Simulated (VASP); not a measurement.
# MoS (Pm-3m) in VASP: relaxation of cell and atoms with PBE

Aim: the relaxation of cell and atoms of MoS with PBE.

Everything below comes from runs of VASP 6.6.1. Logs are shortened: lines on timing, memory, paths and dates and some standing lists are left out, and cuts for length are marked.

### Step 1. The cell of the first run

The structure is cubic, space group Pm-3m (No. 221). Conventional cell: a = 3.004 Å, b = 3.004 Å, c = 3.004 Å, α = 90.00°, β = 90.00°, γ = 90.00°. Within 3.4 Å of Mo (site symmetry m-3m) lie 8 S at 2.60 Å and 6 Mo at 3.00 Å. S (site symmetry m-3m) has 8 Mo at 2.60 Å and 6 S at 3.00 Å within 3.4 Å.

The cell was generated, and may not be a known phase.

### Step 2. Relaxation of cell and atoms, PBE

INCAR

```
SYSTEM = MoS
PREC = Accurate ; ENCUT = 500
EDIFF = 1E-7 ; ISMEAR = 0
SIGMA = 0.1 ; LREAL = .FALSE.
LASPH = .TRUE. ; NELM = 120
ALGO = Normal ; ISIF = 3
LWAVE = .FALSE. ; LCHARG = .FALSE.
GGA = PE ; IBRION = 2
NSW = 90 ; EDIFFG = -0.04
GGA_COMPAT = .FALSE. ; NELMIN = 4
```

KPOINTS

```
Automatic mesh
0
G
  6 6 6
  0 0 0
```

POSCAR

```
MoS
1.0
    3.0044988602      0.0000000000      0.0000000000
    0.0000000000      3.0044988602      0.0000000000
    0.0000000000      0.0000000000      3.0044988602
Mo S
1 1
Direct
    0.0000000000      0.0000000000      0.0000000000
    0.5000000000      0.5000000000      0.5000000000
```

Potentials or basis: VASP PAW PBE potentials, release 64 (Mo_sv, S).

Started as:

```bash
$ cat potpaw_PBE.64/Mo_sv/POTCAR potpaw_PBE.64/S/POTCAR > POTCAR
$ mpirun -np 1 vasp_std > vasp.out
```

OUTCAR:

```text
SYSTEM = MoS
   PREC = Accurate
   ENCUT = 500
   EDIFF = 1E-7
   ISMEAR = 0
   LREAL = .FALSE.
   LASPH = .TRUE.
   NELM = 120
   ISIF = 3
   GGA = PE
   IBRION = 2
   NSW = 90
   EDIFFG = -0.04
   NELMIN = 4

 ion  position               nearest neighbor table
   1  0.000  0.000  0.000-   2 2.60   2 2.60   2 2.60   2 2.60   2 2.60   2 2.60   2 2.60   2 2.60

   2  0.500  0.500  0.500-   1 2.60   1 2.60   1 2.60   1 2.60   1 2.60   1 2.60   1 2.60   1 2.60

  LATTYP: Found a simple cubic cell.
 ALAT       =     3.0044988602

  Lattice vectors:

 A1 = (   3.0044988602,   0.0000000000,   0.0000000000)
 A2 = (   0.0000000000,   3.0044988602,   0.0000000000)
 A3 = (   0.0000000000,   0.0000000000,   3.0044988602)

Analysis of symmetry for initial positions (statically):
=====================================================================
 Subroutine PRICEL returns:
 Original cell was already a primitive cell.

 Routine SETGRP: Setting up the symmetry group for a
 simple cubic supercell.

 Subroutine GETGRP returns: Found 48 space group operations
 (whereof 48 operations were pure point group operations)
 out of a pool of 48 trial point group operations.

The static configuration has the point symmetry O_h .

Analysis of symmetry for dynamics (positions and initial velocities):
=====================================================================
 Subroutine PRICEL returns:
 Original cell was already a primitive cell.

 Routine SETGRP: Setting up the symmetry group for a
 simple cubic supercell.

 Subroutine GETGRP returns: Found 48 space group operations
 (whereof 48 operations were pure point group operations)
 out of a pool of 48 trial point group operations.

The dynamic configuration has the point symmetry O_h .

 Subroutine INISYM returns: Found 48 space group operations
 (whereof 48 operations are pure point group operations),
 and found     1 'primitive' translations

----------------------------------------------------------------------------------------

                                     Primitive cell

  volume of cell :      27.1217

  direct lattice vectors                    reciprocal lattice vectors
     3.004498860  0.000000000  0.000000000     0.332834208  0.000000000  0.000000000
     0.000000000  3.004498860  0.000000000     0.000000000  0.332834208  0.000000000
     0.000000000  0.000000000  3.004498860     0.000000000  0.000000000  0.332834208

  length of vectors
[... 88 lines left out ...]
   NELECT =      20.0000    total number of electrons
   NUPDOWN=      -1.0000    fix difference up-down
   EMIN   =  10.00;   EMAX   =-10.00  energy-range for DOS
   EFERMI =   0.00;   METHOD = LEGACY
   ISMEAR =     0;   SIGMA  =   0.10  broadening in eV -4-tet -1-fermi 0-gaus
   EFERMI_NEDOS =   21; number of points for ismear=-14 and -15
   IALGO  =     38    algorithm
   IMIX   =      4    mixing-type and parameters
     AMIX     =   0.40;   BMIX     =  1.00
     AMIX_MAG =   1.60;   BMIX_MAG =  1.00
  volume/ion in A,a.u.               =      13.56        91.51
  Fermi-wavevector in a.u.,A,eV,Ry     =   1.479038  2.794977 29.763487  2.187555
  Thomas-Fermi vector in A             =   2.593245
   LORBIT       =      0    0 simple, 1 ext, 2 COOP (PROOUT), +10 PAW based schemes
   GGA     = PE    functional components
   LHFCALC =     F    Hartree Fock is set to
   AEXX    =    0.0000 exact exchange contribution
   IVDW    =     0    specifies the selected vdW correction
   LEPSILON=     F    determine dielectric tensor
   LRPA    =     F    only Hartree local field effects (RPA)
 conjugate gradient relaxation of ions
 non-spin polarized calculation
 Gauss-broadening in eV      SIGMA  =   0.10
  energy-cutoff  :      500.00
  volume of cell :       27.12
 maximum number of plane-waves:       739
 NGX is ok and might be reduce to    24

 number of electron      20.0000005 magnetization

 Free energy of the ion-electron system (eV)
  ---------------------------------------------------
  ext. energy  EPLUGINS =         0.00000000
  ---------------------------------------------------
  free energy    TOTEN  =       -15.34121542 eV

  energy without entropy =      -15.33425379  energy(sigma->0) =      -15.33773460

 E-fermi :  13.0473     XC(G=0): -13.0761

 val. band max:       13.0453643602   @ k =   0.3333   0.3333   0.1667
 cond. band min:      13.2384790093   @ k =   0.3333   0.1667   0.0000
 fundamental gap:      0.1931146491
 Fermi energy:        13.0472628525

 k-point     1 :       0.0000    0.0000    0.0000
  band No.  band energies     occupation
      1     -48.2457      2.00000
      2     -22.1686      2.00000
      3     -22.1686      2.00000
      4     -22.1686      2.00000
      5      -3.7937      2.00000
      6       8.8795      2.00000
      7       8.8795      2.00000
      8      10.6187      2.00000
      9      10.6187      2.00000
     10      10.6187      2.00000
     11      13.8122      0.00000
     12      13.8122      0.00000
     13      13.8122      0.00000
     14      17.3793      0.00000
[... 309 lines left out ...]
      1     -48.1310      2.00000
      2     -22.4865      2.00000
      3     -22.4865      2.00000
      4     -22.4865      2.00000
      5       0.4284      2.00000
      6       4.7134      2.00000
      7       4.7134      2.00000
      8       4.7134      2.00000
      9      15.8980      0.00000
     10      15.8980      0.00000
     11      16.2854      0.00000
     12      16.2854      0.00000
     13      16.2854      0.00000
     14      17.9159      0.00000

------------------------ aborting loop because EDIFF is reached ----------------------------------------

  FORCE on cell =-STRESS in cart. coord.  units (eV):
  Direction    XX          YY          ZZ          XY          YZ          ZX
  --------------------------------------------------------------------------------------
  -------------------------------------------------------------------------------------
  Total        0.0506961      0.0506961      0.0506961     -0.0000000      0.0000000     -0.0000000
  in kB        2.9948093      2.9948093      2.9948093     -0.0000000      0.0000000     -0.0000000
  external PRESSURE =       2.9948093 kB  Pullay stress =       0.0000000 kB

 VOLUME and BASIS-vectors are now :
 -----------------------------------------------------------------------------
  energy-cutoff  :      500.00
  volume of cell :       27.12
      direct lattice vectors                 reciprocal lattice vectors
     3.004498860  0.000000000  0.000000000     0.332834208  0.000000000  0.000000000
     0.000000000  3.004498860  0.000000000     0.000000000  0.332834208  0.000000000
     0.000000000  0.000000000  3.004498860     0.000000000  0.000000000  0.332834208

 POSITION                                       TOTAL-FORCE (eV/Angst)
 -----------------------------------------------------------------------------------
      0.00000      0.00000      0.00000         0.000000      0.000000      0.000000
      1.50225      1.50225      1.50225         0.000000      0.000000      0.000000
 -----------------------------------------------------------------------------------
    total drift:                                0.000000      0.000000      0.000000

  FREE ENERGIE OF THE ION-ELECTRON SYSTEM (eV)
  ---------------------------------------------------
  free  energy   TOTEN  =       -15.3412154203 eV

  energy  without entropy=      -15.3342537870  energy(sigma->0) =      -15.33773460

 reached required accuracy - stopping structural energy minimisation
```

Run time: 12 s. Hardware: 1 thread of Intel Xeon 8481C, shared host; peak memory 0.13 GiB.

Results:

```
Free energy             : -15.3412 eV
Pressure after relaxing : 0.3 GPa
Band gap on the k mesh  : zero (bands 10 and 11 overlap by 4.03 eV)
```

Final structure:
```cif
data_structure
_symmetry_space_group_name_H-M 'P 1'
_symmetry_Int_Tables_number 1
_cell_length_a 3.0045
_cell_length_b 3.0045
_cell_length_c 3.0045
_cell_angle_alpha 90.000
_cell_angle_beta 90.000
_cell_angle_gamma 90.000
_cell_volume 27.12
loop_
_atom_site_label
_atom_site_type_symbol
_atom_site_fract_x
_atom_site_fract_y
_atom_site_fract_z
_atom_site_occupancy
Mo1 Mo 0.00000 0.00000 0.00000 1
S1 S 0.50000 0.50000 0.50000 1
```

Levels at points of the mesh, in eV from the Fermi level:
```csv
k point,band 7,band 8,band 9,band 10,band 11,band 12,band 13,band 14
"(0.00, 0.00, 0.00)",-4.17,-2.43,-2.43,-2.43,0.76,0.76,0.76,4.33
"(0.50, 0.00, 0.00)",-4.29,-4.29,-2.99,1.27,2.20,4.14,4.14,4.75
"(0.50, 0.50, 0.00)",-6.57,-3.54,-1.19,-1.19,-1.18,0.42,2.72,5.71
"(0.50, 0.50, 0.50)",-8.33,-8.33,2.85,2.85,3.24,3.24,3.24,4.87
```

Caveat: the relaxation stopped at its first step, so nothing moved.

The gap in the log of VASP goes by the Fermi energy; the results here count the filled bands.